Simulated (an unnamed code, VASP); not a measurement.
## One calculation of SnS2, two programs

INCAR

```
SYSTEM = SnS2
PREC = Accurate
ENCUT = 400
EDIFF = 1E-6
ISMEAR = 0
SIGMA = 0.04
LREAL = .FALSE.
LASPH = .TRUE.
NELM = 120
ALGO = Normal
ISIF = 2
LWAVE = .FALSE.
LCHARG = .FALSE.
LDIPOL = .TRUE.
IDIPOL = 3
DIPOL = 0.5 0.5 0.423
GGA = PS
IVDW = 12
NBANDS = 49
GGA_COMPAT = .FALSE.
NELMDL = -8
```

File KPOINTS:

```
regular mesh
0
G
  6 6 1
  0 0 0
```

File POSCAR:

```
SnS2
1.0
    0.0000000000      6.3850346995      0.0000000000
   -5.5296022538     -3.1925173497      0.0000000000
    0.0000000000      0.0000000000     21.1600000000
S Sn
6 3
Direct
    0.6666670000      0.6666670000      0.3541219466
    0.3332554423      1.0008671899      0.3541226776
    0.9990517002      0.3332482640      0.3541217557
    0.3325745971      0.3340705597      0.4917893128
    1.0005524059      0.6673415683      0.4917885032
    0.6658523351      0.9993640793      0.4917885268
    0.3329925689      0.6669241663      0.4225298739
   -0.0003404253      0.0002602145      0.4228162918
    0.6663263072      0.3335932811      0.4229980584
```

Input for the unnamed code:

```yaml
crystal:
  lattice:
    - [0.0, 6.3850346995, 0.0]
    - [-5.5296022538, -3.1925173497, 0.0]
    - [0.0, 0.0, 21.16]
  atoms:
    - { symbol: S, position: [0.666667, 0.666667, 0.3541219466] }
    - { symbol: S, position: [0.3332554423, 1.0008671899, 0.3541226776] }
    - { symbol: S, position: [0.9990517002, 0.333248264, 0.3541217557] }
    - { symbol: Sn, position: [0.3329925689, 0.6669241663, 0.4225298739] }
    - { symbol: Sn, position: [-0.0003404253, 0.0002602145, 0.4228162918] }
    - { symbol: Sn, position: [0.6663263072, 0.3335932811, 0.4229980584] }
    - { symbol: S, position: [0.3325745971, 0.3340705597, 0.4917893128] }
    - { symbol: S, position: [1.0005524059, 0.6673415683, 0.4917885032] }
    - { symbol: S, position: [0.6658523351, 0.9993640793, 0.4917885268] }
basis:
  ecutwfc: 420
kpoints:
  mp_grid: { grid: [6, 6, 1] }
hamiltonian:
  xc: pbesol
  dispersion: d3bj
  pseudopotentials: { kind: paw, paw: { folder: soft_1 } }
scf:
  occupations: { method: gaussian, width: 0.04 }
  n_extra_bands: 9
  max_iter: 160
output:
  forces: true
  eigenvalues: true
  write_density: true
  write_potential: true
  elf: true
  volumetric_format: npy
efield:
  axis: 3
  dipole_correction: true
```

Alike in both runs: task single point; functional PBEsol; dispersion D3(BJ); k mesh 6 × 6 × 1; occupations gaussian, width 0.04 eV; no spin polarisation.

```csv
,VASP,unnamed code
version,VASP 6.6.1,unnamed code
potentials or method,"VASP PAW PBE potentials, release 64 (S, Sn_d), cutoff 400 eV","scalar-relativistic, plane waves, PAW"
valence electrons in the cell,78,78
```

|  | VASP | unnamed code | unnamed code less VASP |
| --- | --- | --- | --- |
| gap on the k mesh at the Fermi level (eV) | 1.57 | 1.57 | -0.002 |
| least direct gap on the mesh (eV) | 1.80 | 1.80 | -0.002 |
| rms of the force components (eV/Å) | 0.029 | 0.028 | -0.0001 |

VASP's potentials were made for PBE, not for PBEsol, and the unnamed code warns of the same on its side. The unnamed code's warnings: structure snapped to symmetry.

Cost of the runs:

- unnamed code: 14 s of wall time on 4 threads of an AMD EPYC 7R43 (Zen 3), started by `dft run input.yaml --threads 4 --pin off --max-ram 12288MiB --backend cpu --events-out ev --progress --plain --runs-dir out`.

Each run was timed once on a host shared with other jobs, which can slow it. A time includes anything else that the run computed. The unnamed code was a development build.
